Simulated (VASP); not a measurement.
Crystal: La.

```xyz
3
Lattice="-3.9298 3.9298 3.9298 3.9298 -3.9298 3.9298 3.9298 3.9298 -3.9298" Properties=species:S:1:pos:R:3 pbc="T T T"
La    3.9298    0.0000    0.0000
La    0.0000    3.9298    0.0000
La    0.0000    0.0000    3.9298
```

The cell was generated, and may not be a known phase.

- Program: VASP 6.6.1
- Task: relaxation of cell and atoms
- Functional: PBE
- Potentials or basis: VASP PAW PBE potentials, release 64 (La)
- Cutoff: 600 eV
- k mesh: 4 × 4 × 4
- Occupations: gaussian, width 0.1 eV
- Spin: no spin polarisation

At the start: pressure -4.7 GPa; volume 80.92 Å³/atom.

How do energy, volume and symmetry change on relaxing?

Over 3 steps the energy falls by 864.6 meV/atom and the volume is 40.10 Å³/atom (-50.4 %); space group Im-3m (No. 229, to 0.1 Å) before and after.

Step by step:
```tsv
step	energy change (eV)	largest force (eV/Å)	pressure (GPa)	volume (Å³)
1	0.0000	0.0000	-4.69	242.76
2	-1.8939	0.0000	-3.54	168.64
3	-2.5939	0.0000	0.05	120.29
```

Final structure:
```
La
1.0
    -3.10971    3.10971    3.10971
     3.10971   -3.10971    3.10971
     3.10971    3.10971   -3.10971
La
3
Direct
  0.00000 0.50000 0.50000
  0.50000 0.00000 0.50000
  0.50000 0.50000 0.00000
```

Caveat: the volume moved by over 15 % at a fixed basis, so the end points are rough.

The PBE cell relaxation behind this (3 atoms in its input) took 12 min on one MPI rank of Intel Xeon 6975P-C (Granite Rapids). The command was `mpirun -np 1 vasp_std > vasp.out`. The host was shared with other jobs.
